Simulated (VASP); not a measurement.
# Si48H18O in VASP: notebook

Runs on Si48H18O. Level: PBE+D3(BJ). Tasks: single point.

All numbers are computed with VASP 6.6.1; they aren't measurements. Logs are shortened: lines on timing, memory, paths and dates and some standing lists are left out, and cuts for length are marked.

### Step 1. The cell of the first run

The cell holds a slab with vacuum, 67 atoms: a = 10.862 Å, b = 10.862 Å, c = 23.428 Å, α = 90.00°, β = 90.00°, γ = 90.00°.

### Step 2. Single point, PBE+D3(BJ)

Contents of INCAR:

```
PREC = Accurate
ENCUT = 520
EDIFF = 1E-6
ISMEAR = 0
SIGMA = 0.03
LREAL = Auto
LASPH = True
NELM = 120
ALGO = Normal
ISIF = 2
LWAVE = False
LCHARG = True
GGA = PE
IVDW = 12
LELF = True
LVHAR = True
NBANDS = 147
GGA_COMPAT = False
NELMDL = -8
```

Contents of KPOINTS:

```
regular mesh
0
Gamma
  1 1 1
```

Contents of POSCAR:

```
Si48H18O
1.0
    7.6805940000      7.6805940000      0.0000000000
   -7.6805940000      7.6805940000      0.0000000000
    0.0000000000      0.0000000000     23.4276500000
Si H O
48 18 1
Direct
   -0.3150622204      0.3134994507      0.4097218458
   -0.1865217065     -0.3175490724      0.4097722563
    0.0434531496     -0.0438156216      0.4334105213
    0.3162657081      0.1853017488      0.4096666973
   -0.0397620288     -0.4614516794      0.4394650338
    0.1994818370     -0.1972044089      0.4188967737
    0.4591979475      0.0364519984      0.4397097874
    0.5391419596     -0.5400835534      0.4404350842
   -0.1257113057      0.3890091704      0.3769326842
   -0.1158237891     -0.1272993339      0.3770567684
    0.1266717132      0.1147670349      0.3763702719
    0.3893391579      0.3751429902      0.3775930151
    0.1129319555     -0.3746714772      0.3785246920
    0.3739359872     -0.1119037798      0.3756949161
    0.6100401870      0.1235256023      0.3780041532
    0.6236867878     -0.3900930058      0.3774627844
   -0.0005462468      0.2512850569      0.3240820996
    0.0031035360     -0.2505323156      0.3135323432
    0.2511836975     -0.0003745804      0.3118516368
    0.5002516732      0.2496642838      0.3122261516
    0.2494615651     -0.5005411040      0.3250691384
    0.5006447418     -0.2501287010      0.3243667632
    0.7482709020      0.0000298154      0.3243501589
    0.7502612428     -0.4990159615      0.3118726804
   -0.1270385468      0.1265155403      0.2648381720
   -0.1221361915     -0.3747398313      0.2568907253
    0.1240516684     -0.1236493558      0.2564851788
    0.3763157511      0.1241909805      0.2560464665
    0.1267757416     -0.6262755198      0.2644275034
    0.3729470012     -0.3735594539      0.2650349480
    0.6266613624     -0.1270665394      0.2642244100
    0.6237993442     -0.6233957295      0.2562938238
   -0.2488279552      0.2487227550      0.2024613224
   -0.2505767132     -0.2489626453      0.2024385288
   -0.0039320527      0.0036471789      0.2028113362
    0.2487080426      0.2515130340      0.2022759005
    0.0036326617     -0.5032212352      0.2027438091
    0.2513054329     -0.2513250928      0.2024836891
    0.5035452987     -0.0038355106      0.2025804551
    0.4957709000     -0.4960822041      0.2027777007
   -0.1249999675      0.3750000325      0.1455079788
   -0.1250000325     -0.1250000325      0.1455079788
    0.1250000325      0.1250000325      0.1455079788
    0.3750000325      0.3750000325      0.1455079788
    0.1249999675     -0.3750000325      0.1455079788
    0.3750000325     -0.1249999675      0.1455079788
    0.6250000325      0.1250000325      0.1455079788
    0.6250000325     -0.3749999675      0.1455079788
   -0.0483719749      0.2983720400      0.1067119835
   -0.2016280251      0.4516279600      0.1067119835
   -0.0483720400     -0.2016280251      0.1067119835
   -0.2016280251     -0.0483720400      0.1067119835
    0.2016280251      0.0483720400      0.1067119835
    0.0483720400      0.2016280251      0.1067119835
    0.4516279600      0.2983719749      0.1067119835
    0.2983719749      0.4516279600      0.1067119835
    0.2016280251     -0.4516279600      0.1067119835
    0.0483719749     -0.2983720400      0.1067119835
    0.4516279600     -0.2016280251      0.1067119835
    0.2983720400     -0.0483719749      0.1067119835
    0.7016279600      0.0483719749      0.1067119835
    0.5483720400      0.2016280251      0.1067119835
    0.7016280251     -0.4516279600      0.1067119835
    0.5483719749     -0.2983720400      0.1067119835
    0.1287811203     -0.1114023863      0.4957115204
    0.2919677176     -0.1586471697      0.5099542634
    0.2141172935     -0.1947338969      0.4969672161
```

Potentials or basis: VASP PAW PBE potentials, release 64 (Si, H, O).

Launch:

```console
$ cat potpaw_PBE.64/Si/POTCAR potpaw_PBE.64/H/POTCAR potpaw_PBE.64/O/POTCAR > POTCAR
$ mpirun -np 1 vasp_gam > vasp.out
```

OUTCAR:

```text
PREC = Accurate
   ENCUT = 520
   EDIFF = 1E-6
   ISMEAR = 0
   LREAL = Auto
   LASPH = True
   NELM = 120
   ISIF = 2
   GGA = PE
   IVDW = 12
   NELMDL = -8
 IVDW          = 12

 ion  position               nearest neighbor table
   1  0.685  0.313  0.410-  15 2.34   9 2.34   8 2.36  20 3.12  24 3.15
   2  0.813  0.682  0.410-  16 2.33  10 2.33   5 2.34  24 3.10  18 3.14
   3  0.043  0.956  0.433-  65 1.88  10 2.36  11 2.36   6 2.40
   4  0.316  0.185  0.410-  11 2.33  12 2.33   7 2.35  20 3.11  19 3.13
   5  0.960  0.539  0.439-   2 2.34   9 2.38  13 2.38
   6  0.199  0.803  0.419-  67 1.84  14 2.34  13 2.34   3 2.40
   7  0.459  0.036  0.440-   4 2.35  15 2.38  14 2.39
   8  0.539  0.460  0.440-   1 2.36  12 2.38  16 2.38
   9  0.874  0.389  0.377-   1 2.34  24 2.37  17 2.37   5 2.38
  10  0.884  0.873  0.377-   2 2.33   3 2.36  23 2.37  18 2.38
  11  0.127  0.115  0.376-   4 2.33   3 2.36  17 2.37  19 2.38
  12  0.389  0.375  0.378-   4 2.33  21 2.38  20 2.38   8 2.38
  13  0.113  0.625  0.379-   6 2.34  18 2.36  21 2.37   5 2.38
  14  0.374  0.888  0.376-   6 2.34  19 2.34  22 2.37   7 2.39
  15  0.610  0.124  0.378-   1 2.34  23 2.37   7 2.38  20 2.38
  16  0.624  0.610  0.377-   2 2.33  22 2.38  24 2.38   8 2.38
  17  0.999  0.251  0.324-  11 2.37   9 2.37  29 2.37  25 2.38
  18  0.003  0.749  0.314-  27 2.33  26 2.33  13 2.36  10 2.38   2 3.14
  19  0.251  1.000  0.312-  27 2.32  28 2.32  14 2.34  11 2.38   4 3.13
  20  0.500  0.250  0.312-  28 2.32  32 2.33  12 2.38  15 2.38   4 3.11   1 3.12
  21  0.249  0.499  0.325-  13 2.37  12 2.38  29 2.38  30 2.38
  22  0.501  0.750  0.324-  14 2.37  16 2.38  31 2.38  30 2.38
  23  0.748  0.000  0.324-  10 2.37  15 2.37  31 2.37  25 2.38
  24  0.750  0.501  0.312-  26 2.32  32 2.33   9 2.37  16 2.38   2 3.10   1 3.15
  25  0.873  0.127  0.265-  33 2.38  17 2.38  23 2.38  35 2.38
  26  0.878  0.625  0.257-  24 2.32  37 2.33  18 2.33  34 2.33
  27  0.124  0.876  0.256-  19 2.32  18 2.33  35 2.33  38 2.33
  28  0.376  0.124  0.256-  19 2.32  20 2.32  39 2.33  36 2.33
  29  0.127  0.374  0.264-  17 2.37  36 2.37  21 2.38  37 2.38
  30  0.373  0.626  0.265-  22 2.38  38 2.38  40 2.38  21 2.38
[... 19 lines left out ...]
  50  0.798  0.452  0.107-  41 1.49
  51  0.952  0.798  0.107-  42 1.49
  52  0.798  0.952  0.107-  42 1.49
  53  0.202  0.048  0.107-  43 1.49
  54  0.048  0.202  0.107-  43 1.49
[... 8 lines left out ...]
  63  0.702  0.548  0.107-  48 1.49
  64  0.548  0.702  0.107-  48 1.49
  65  0.129  0.889  0.496-  67 1.30   3 1.88
  66  0.292  0.841  0.510-  67 0.98
  67  0.214  0.805  0.497-  66 0.98  65 1.30   6 1.84

  LATTYP: Found a simple tetragonal cell.
 ALAT       =    10.8620002019
 C/A-ratio  =     2.1568449240

  Lattice vectors:

 A1 = (   7.6805940000,   7.6805940000,   0.0000000000)
 A2 = (  -7.6805940000,   7.6805940000,   0.0000000000)
 A3 = (   0.0000000000,   0.0000000000,  23.4276500000)

Analysis of symmetry for initial positions (statically):
=====================================================================
 Subroutine PRICEL returns:
 Original cell was already a primitive cell.

 Routine SETGRP: Setting up the symmetry group for a
 simple tetragonal supercell.

 Subroutine GETGRP returns: Found  1 space group operations
 (whereof  1 operations were pure point group operations)
 out of a pool of 16 trial point group operations.

The static configuration has the point symmetry C_1 .

Analysis of symmetry for dynamics (positions and initial velocities):
=====================================================================
 Subroutine PRICEL returns:
 Original cell was already a primitive cell.

 Routine SETGRP: Setting up the symmetry group for a
 simple tetragonal supercell.

 Subroutine GETGRP returns: Found  1 space group operations
 (whereof  1 operations were pure point group operations)
 out of a pool of 16 trial point group operations.

The dynamic configuration has the point symmetry C_1 .

 Subroutine INISYM returns: Found  1 space group operations
 (whereof  1 operations are pure point group operations),
 and found     1 'primitive' translations
[... 161 lines left out ...]

 Generating k-lattice:

  Cartesian coordinates                     Fractional coordinates (reciprocal lattice)
     0.065099132  0.065099132  0.000000000     1.000000000  0.000000000  0.000000000
    -0.065099132  0.065099132  0.000000000     0.000000000  1.000000000  0.000000000
     0.000000000  0.000000000  0.042684606     0.000000000  0.000000000  1.000000000

  Length of vectors
     0.092064075  0.092064075  0.042684606

  Shift w.r.t. Gamma in fractional coordinates (k-lattice)
     0.000000000  0.000000000  0.000000000

 Subroutine IBZKPT returns following result:
 ===========================================

 Found      1 irreducible k-points:

 Following reciprocal coordinates:
            Coordinates               Weight
  0.000000  0.000000  0.000000      1.000000
   k-points           NKPTS =      1   k-points in BZ     NKDIM =      1   number of bands    NBANDS=    147
   number of dos      NEDOS =    301   number of ions     NIONS =     67
   total plane-waves  NPLWV = ******
   dimension x,y,z NGX =    84 NGY =   84 NGZ =  180
   dimension x,y,z NGXF=   168 NGYF=  168 NGZF=  360
   ions per type =              48  18   1
   NGX,Y,Z   is equivalent  to a cutoff of  12.86, 12.86, 12.77 a.u.
   NGXF,Y,Z  is equivalent  to a cutoff of  25.71, 25.71, 25.55 a.u.
 SYSTEM =  unknown system
   PREC   = accura    normal or accurate (medium, high low for compatibility)
   ISTART =      0    job   : 0-new  1-cont  2-samecut
   ICHARG =      2    charge: 1-file 2-atom 10-const
   ISPIN  =      1    spin polarized calculation?
   LNONCOLLINEAR =      F non collinear calculations
   LSORBIT =      F    spin-orbit coupling
   LASPH  =      T    aspherical Exc in radial PAW
   ENCUT  =  520.0 eV  38.22 Ry    6.18 a.u.  20.20 20.20 43.56*2*pi/ulx,y,z
   NELM   =    120;   NELMIN=  2; NELMDL= -8     # of ELM steps
   EDIFF  = 0.1E-05   stopping-criterion for ELM
   LREAL  =      T    real-space projection
   EDIFFG = 0.1E-04   stopping-criterion for IOM
   NSW    =      0    number of steps for IOM
   IBRION =     -1    ionic relax: 0-MD 1-quasi-New 2-CG
   NFREE  =      0    steps in history (QN), initial steepest desc. (CG)
   ISIF   =      2    stress and relaxation
   ISYM   =      2    0-nonsym 1-usesym 2-fastsym
   POTIM  = 0.5000    time-step for ionic-motion
   TEBEG  =    0.0;   TEEND  =   0.0 temperature during run
   PSTRESS=    0.0 pullay stress
   NELECT =     216.0000    total number of electrons
   NUPDOWN=      -1.0000    fix difference up-down
   EMIN   =  10.00;   EMAX   =-10.00  energy-range for DOS
   EFERMI =   0.00;   METHOD = LEGACY
   ISMEAR =     0;   SIGMA  =   0.03  broadening in eV -4-tet -1-fermi 0-gaus
   EFERMI_NEDOS =   21; number of points for ismear=-14 and -15
   IALGO  =     38    algorithm
   IMIX   =      4    mixing-type and parameters
     AMIX     =   0.40;   BMIX     =  1.00
     AMIX_MAG =   1.60;   BMIX_MAG =  1.00
  volume/ion in A,a.u.               =      41.25       278.40
  Fermi-wavevector in a.u.,A,eV,Ry     =   0.699912  1.322641  6.665174  0.489876
  Thomas-Fermi vector in A             =   1.783921
   LORBIT       =      0    0 simple, 1 ext, 2 COOP (PROOUT), +10 PAW based schemes
   GGA     = PE    functional components
   LHFCALC =     F    Hartree Fock is set to
   AEXX    =    0.0000 exact exchange contribution
   IVDW    =    12    specifies the selected vdW correction
   LEPSILON=     F    determine dielectric tensor
   LRPA    =     F    only Hartree local field effects (RPA)
 non-spin polarized calculation
 Gauss-broadening in eV      SIGMA  =   0.03
  energy-cutoff  :      520.00
  volume of cell :     2764.07
 maximum number of plane-waves:     37192
 NGX is ok and might be reduce to    84

 number of electron     216.0000000 magnetization

 Free energy of the ion-electron system (eV)
  ---------------------------------------------------
  ext. energy  EPLUGINS =         0.00000000
  ---------------------------------------------------
  free energy    TOTEN  =      -314.34100688 eV

  energy without entropy =     -314.34100688  energy(sigma->0) =     -314.34100688

 E-fermi :  -0.9834     XC(G=0):  -4.1500

 val. band max:       -1.1908005353   @ k =   0.0000   0.0000   0.0000
 cond. band min:      -0.6971510588   @ k =   0.0000   0.0000   0.0000
 fundamental gap:      0.4936494766
 Fermi energy:        -0.9834423975

 k-point     1 :       0.0000    0.0000    0.0000
  band No.  band energies     occupation
      1     -22.6179      2.00000
      2     -12.6077      2.00000
      3     -11.7916      2.00000
      4     -11.7583      2.00000
      5     -11.7518      2.00000
      6     -11.3200      2.00000
[... 112 lines left out ...]
    119       1.0299      0.00000
    120       1.0499      0.00000
 [bands above 120 left out]

------------------------ aborting loop because EDIFF is reached ----------------------------------------

 Edisp (eV)  -12.68656

 E8    (eV) :    -5.2848

  FORCE on cell =-STRESS in cart. coord.  units (eV):
  Direction    XX          YY          ZZ          XY          YZ          ZX
  --------------------------------------------------------------------------------------
  -------------------------------------------------------------------------------------
  Total      17.48375     5.32913    -1.28515     0.01185     0.04032     0.05778
  in kB      10.13437     3.08901    -0.74493     0.00687     0.02337     0.03349
  external pressure =        4.16 kB  Pullay stress =        0.00 kB

 VOLUME and BASIS-vectors are now :
 -----------------------------------------------------------------------------
  energy-cutoff  :      520.00
  volume of cell :     2764.07
      direct lattice vectors                 reciprocal lattice vectors
     7.680594000  7.680594000  0.000000000     0.065099132  0.065099132  0.000000000
    -7.680594000  7.680594000  0.000000000    -0.065099132  0.065099132  0.000000000
     0.000000000  0.000000000 23.427650000     0.000000000  0.000000000  0.042684606

 POSITION                                       TOTAL-FORCE (eV/Angst)
 -----------------------------------------------------------------------------------
      2.85287      7.66859      9.59882         0.002240      0.000667     -0.002475
      1.00637     11.48963      9.60000        -0.004077      0.003101     -0.006568
     -7.01032      7.67781     10.15379        -0.007395     -0.000190     -0.016144
      1.00588      3.85234      9.59753        -0.004417      0.003751     -0.005162
      3.23883     11.51157     10.29563         0.002719      0.000048     -0.003489
     -4.63381      7.69809      9.81377         0.012197     -0.002643     -0.000266
[... 59 lines left out ...]
     -4.21960      8.70458     11.94703         0.039805      0.081114      0.031136
     -4.54037      7.82947     11.64277        -0.020622     -0.062966     -0.038821
 -----------------------------------------------------------------------------------
    total drift:                                0.003006      0.002359      0.032439

  FREE ENERGIE OF THE ION-ELECTRON SYSTEM (eV)
  ---------------------------------------------------
  free  energy   TOTEN  =      -327.0275673818 eV

  energy  without entropy=     -327.0275673818  energy(sigma->0) =     -327.02756738
```

Wall time 33 min (1 thread of Oxide Virtual Turin-like, shared host); peak memory 2 GiB.

Results:

```yaml
Free_energy: -327.0276 eV
Largest_force: 0.343 eV/Å
Dispersion_energy_per_atom: -0.189 eV
```

Forces on the atoms (eV/Å):
```
Si   0.002  0.001 -0.002
Si  -0.004  0.003 -0.007
Si  -0.007  0.000 -0.016
Si  -0.004  0.004 -0.005
Si   0.003  0.000 -0.003
Si   0.012 -0.003  0.000
Si   0.004 -0.001 -0.003
Si   0.000 -0.001 -0.006
Si   0.000 -0.001 -0.003
Si   0.001  0.000  0.005
Si   0.004  0.000  0.000
Si   0.002 -0.001  0.004
Si  -0.004  0.003 -0.007
Si  -0.004 -0.004 -0.003
Si  -0.003  0.004 -0.002
Si   0.003  0.005  0.000
Si  -0.005  0.000  0.002
Si   0.002 -0.002  0.000
Si  -0.001 -0.002  0.000
Si   0.002 -0.003 -0.006
Si  -0.003 -0.004 -0.001
Si  -0.002  0.003  0.002
Si  -0.003  0.000  0.002
Si   0.002  0.000 -0.002
Si   0.002  0.000 -0.001
Si  -0.001 -0.002  0.001
Si  -0.002 -0.001  0.004
Si  -0.001  0.000  0.001
Si   0.003  0.001 -0.001
Si   0.002 -0.001 -0.003
Si   0.003 -0.001 -0.001
Si   0.001  0.000  0.002
Si  -0.001  0.000  0.000
Si   0.000  0.001  0.000
Si   0.003  0.001  0.000
Si   0.001  0.000  0.001
Si   0.000 -0.001  0.000
Si   0.000 -0.001 -0.001
Si  -0.002  0.002  0.000
Si   0.004  0.000 -0.001
Si   0.291  0.024 -0.036
Si  -0.297  0.004 -0.090
Si  -0.302 -0.016 -0.055
Si  -0.329  0.007 -0.098
Si   0.295  0.010 -0.081
Si   0.302 -0.025 -0.088
Si   0.311 -0.020 -0.069
Si  -0.288  0.002 -0.032
H   -0.279 -0.018 -0.004
H    0.255  0.020  0.086
H   -0.257  0.038  0.083
H    0.281 -0.021 -0.010
H   -0.256 -0.035  0.086
H    0.280  0.019 -0.011
H   -0.254  0.028  0.088
H    0.291 -0.017 -0.013
H   -0.287  0.025 -0.009
H    0.259 -0.019  0.080
H   -0.291 -0.024 -0.011
H    0.259  0.018  0.080
H   -0.281  0.027 -0.011
H    0.255 -0.024  0.086
H   -0.255 -0.036  0.085
H    0.288  0.031 -0.001
H   -0.018 -0.017  0.004
H    0.040  0.081  0.031
O   -0.021 -0.063 -0.039
```

Levels at points of the mesh, in eV from the Fermi level:
```
           k point  band 106  band 107  band 108  band 109  band 110  band 111
(0.00, 0.00, 0.00)     -0.41     -0.24     -0.21      0.29      0.97      1.04
```

Caveat: the k points lie up to 0.58 Å⁻¹ apart; there is no dipole correction, which matters where the two faces differ.

(Continued in part 2 of 2.)
